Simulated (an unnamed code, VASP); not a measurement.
**One calculation of YHg, two programs**

```xyz
2
Lattice="3.6820 0.0000 0.0000 0.0000 3.6820 0.0000 0.0000 0.0000 3.6820" Properties=species:S:1:pos:R:3 pbc="T T T"
Y     1.8410    1.8410    1.7410
Hg    0.0000    0.0000    0.0000
```

Change from the starting cell: all Y atoms moved -0.100 Å, as atom 1 along Cartesian [0 0 1].

Alike in both runs: task single point; functional LDA; k mesh 14 × 14 × 14; occupations gaussian, width 0.15 eV; no spin polarisation.

```csv
,VASP,unnamed code
version,VASP 6.6.1,unnamed code
potentials or method,"VASP PAW LDA potentials, release 64 (Y_sv, Hg)","scalar-relativistic, plane waves, PAW"
plane-wave cutoff (eV),520,420
valence electrons in the cell,23,31
```

```tsv
	VASP	unnamed code	unnamed code less VASP
gap on the k mesh at the Fermi level (eV)	none	none	-
pressure (GPa)	-3.1	-3.3	-0.21
traceless stress, the component that is largest in VASP (GPa)	-0.05	-0.05	+0.003
rms of the force components (eV/Å)	0.111	0.107	-0.0037
```

LDA's correlation is that of Perdew and Zunger in VASP and of Perdew and Wang (1992) in the unnamed code. Atom by atom the forces differ by 0.004 eV/Å (rms over components). A gap of «none» marks a metal or a gap that the smearing closes. VASP's potentials hold 23 valence electrons a cell and the unnamed code's 31, so a difference there can come from the potentials and not from the codes.

Neither program's run includes spin-orbit coupling.

How long it took:

|  | VASP | unnamed code |
| --- | --- | --- |
| wall time | not given | 7.2 s |
| run on | 1 core | 1 thread |
| processor | Intel Xeon 6975P-C (Granite Rapids) | not recorded |
| launch command | `mpirun -np 1 vasp_std > vasp.out` | `dft run input.yaml --threads 1 --pin off --max-ram 1228MiB --backend cpu --events-out ev --progress --plain --runs-dir out` |

Each time is that of a single run on a host shared with other jobs, which can slow it. A time includes anything else that the run computed. The unnamed code was a development build. These times show the scale of the cost.
